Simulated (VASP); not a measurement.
Set up this calculation in VASP 6.6.1, as the native input.

| Property | Result |
| --- | --- |
| Task | relaxation of cell and atoms |
| Functional | PBE |
| Potentials or basis | VASP PAW PBE potentials, release 64 (Zr_sv, Nb_sv, C) |
| Cutoff | 600 eV |
| k mesh | 6 × 6 × 6 |
| Occupations | gaussian, width 0.1 eV |
| Spin | no spin polarisation |
| Dipole correction | no |
| Further INCAR settings | ALGO = Normal; EDIFF = 1e-06; IBRION = 2; EDIFFG = -0.04; NSW = 90; ISIF = 3 |

The structure of ZrNb2C3 lies in POSCAR:

```
ZrNb2C3
1.0
    5.6255155800      0.0000000000      0.0000000000
   -2.8127577900      4.8718394100      0.0000000000
    0.0000000000      0.0000000000      3.0881360400
Zr Nb C
1 2 3
Direct
    0.0000000000      0.0000000000      0.0000000000
    0.3333333300      0.6666666700      0.0000000000
    0.6666666700      0.3333333300      0.0000000000
    0.5000000000      0.0000000000      0.5000000000
    0.5000000000      0.5000000000      0.5000000000
    0.0000000000      0.5000000000      0.5000000000
```

The cell was generated, and may not be a known phase.

These files were run (other wordings do the same):

INCAR

```
PREC = Accurate ; ENCUT = 600
EDIFF = 1E-6 ; ISMEAR = 0
SIGMA = 0.1 ; LREAL = False
LASPH = True ; NELM = 80
ALGO = Normal ; ISIF = 3
LWAVE = False ; LCHARG = False
GGA = PE ; IBRION = 2
NSW = 90 ; EDIFFG = -0.04
```

KPOINTS

```
regular mesh
0
Gamma
  6 6 6
```

Potentials or basis: VASP PAW PBE potentials, release 64 (Zr_sv, Nb_sv, C).

Command:

```console
$ cat potpaw_PBE.64/Zr_sv/POTCAR potpaw_PBE.64/Nb_sv/POTCAR potpaw_PBE.64/C/POTCAR > POTCAR
$ mpirun -np 1 vasp_std > vasp.out
```

It gave:

```
Relaxed volume                        : 13.09 Å³/atom
Relaxed cell                          : a = 5.523 Å, b = 5.523 Å, c = 2.973 Å, α = 90.00°, β = 90.00°, γ = 120.00°
Space group after relaxing (to 0.1 Å) : P6/mmm (No. 191)
Energy gained by relaxing             : 56.9 meV/atom
Ionic steps                           : 4
Pressure after relaxing               : 0.0 GPa
Band gap on the k mesh                : zero (bands 25 and 26 overlap by 0.63 eV)
```

It took 2.8 min on 1 thread of Intel(R) Xeon(R) 6975P-C (Granite Rapids) (shared host), peak memory 0.31 GiB.
